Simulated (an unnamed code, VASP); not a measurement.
## Two plane-wave programs on Li

```
Li
1.0
     8.63874    0.00000    0.00000
    -2.87958    8.14468    0.00000
     0.00000    0.00000   25.75893
Li
27
Direct
  0.16667 0.16667 0.31057
  0.16667 0.50000 0.31057
  0.16667 0.83333 0.31057
  0.50000 0.16667 0.31057
  0.50000 0.50000 0.31057
  0.50000 0.83333 0.31057
  0.83333 0.16667 0.31057
  0.83333 0.50000 0.31057
  0.83333 0.83333 0.31057
  0.33244 0.33405 0.39959
  0.33196 0.66733 0.40003
  0.33208 0.00011 0.40038
  0.66550 0.33385 0.39956
  0.66536 0.66737 0.40000
  0.66599 0.00123 0.39991
  0.99874 0.33408 0.39939
  0.99913 0.66762 0.40020
  0.99901 0.00061 0.40013
  0.49635 0.50110 0.48899
  0.49770 0.83506 0.48842
  0.49921 0.16969 0.48897
  0.82915 0.50063 0.48876
  0.83000 0.83517 0.48905
  0.83288 0.16926 0.48893
  0.16322 0.50059 0.48842
  0.16286 0.83516 0.48981
  0.16550 0.16965 0.48876
```

Alike in both runs: task single point; functional PBE; dispersion D3(BJ); k mesh 3 × 3 × 1; occupations gaussian, width 0.1 eV; no spin polarisation.

|  | VASP | unnamed code |
| --- | --- | --- |
| version | VASP 6.6.1 | unnamed code |
| potentials or method | VASP PAW PBE potentials, release 64 (Li_sv) | scalar-relativistic, plane waves, PAW |
| plane-wave cutoff (eV) | 520 | 420 |
| valence electrons in the cell | 81 | 81 |

|  | VASP | unnamed code | unnamed code less VASP |
| --- | --- | --- | --- |
| gap on the k mesh at the Fermi level (eV) | none | none | - |
| rms of the force components (eV/Å) | 0.007 | 0.007 | -0.0001 |

Atom by atom the forces differ by 0.002 eV/Å (rms over components). A gap of «none» marks a metal or a gap that the smearing closes.

Noted on VASP's run: the cutoff is under 1.25 times that of the potentials, so the pressure is a little rough.

How long it took:

- unnamed code: 31 s of wall time on 4 threads of an Arm Neoverse V1, started by `dft run input.yaml --threads 4 --pin off --max-ram 10240MiB --backend cpu --events-out ev --progress --plain --runs-dir out`.

Each time is that of a single run on a shared host, so it is rough. A run may also have computed things that aren't shown. The unnamed code was a development build.
